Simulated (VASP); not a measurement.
Here is a VASP 6.6.1 calculation.

The input INCAR:

```
PREC = Accurate
ENCUT = 600
EDIFF = 1E-6
ISMEAR = 0
SIGMA = 0.15
LREAL = F
LASPH = T
NELM = 120
ALGO = Normal
ISIF = 2
LWAVE = F
LCHARG = F
GGA = PE
NBANDS = 19
GGA_COMPAT = F
```

Contents of KPOINTS:

```
Automatic mesh
0
Gamma
  4 4 4
```

File POSCAR:

```
PtF2
1.0
    2.1245641113      1.2266176594      2.8484502960
   -2.1245641113      1.2266176594      2.8484502960
    0.0000000000     -2.4532353252      2.8484502933
Pt F
1 2
Direct
    0.8684456238      0.8684456238      0.8684456238
    0.1003293409      0.1003293409      0.1003293409
    0.6366109454      0.6366109454      0.6366109454
```

Potentials or basis: VASP PAW PBE potentials, release 64 (Pt, F).

The run is started by

```bash
$ cat potpaw_PBE.64/Pt/POTCAR potpaw_PBE.64/F/POTCAR > POTCAR
$ mpirun -np 1 vasp_std > vasp.out
```

(1) Predict the band gap on the k mesh.

(2) Estimate the largest force.

(3) Predict the pressure.

Answers

(1) zero (bands 12 and 13 overlap by 0.62 eV).

(2) 0.145 eV/Å.

(3) 0.4 GPa.

Caveat: the k points lie up to 0.46 Å⁻¹ apart, too coarse for converged energies and pressures of a metal; spin-orbit coupling is left out, which moves the levels of the heavy elements.

Timing: the PBE single point behind this (3 atoms in its input) took 12 s of wall time on one MPI rank of Intel Xeon Platinum 8375C (Ice Lake). The host was shared, so the time is rough.
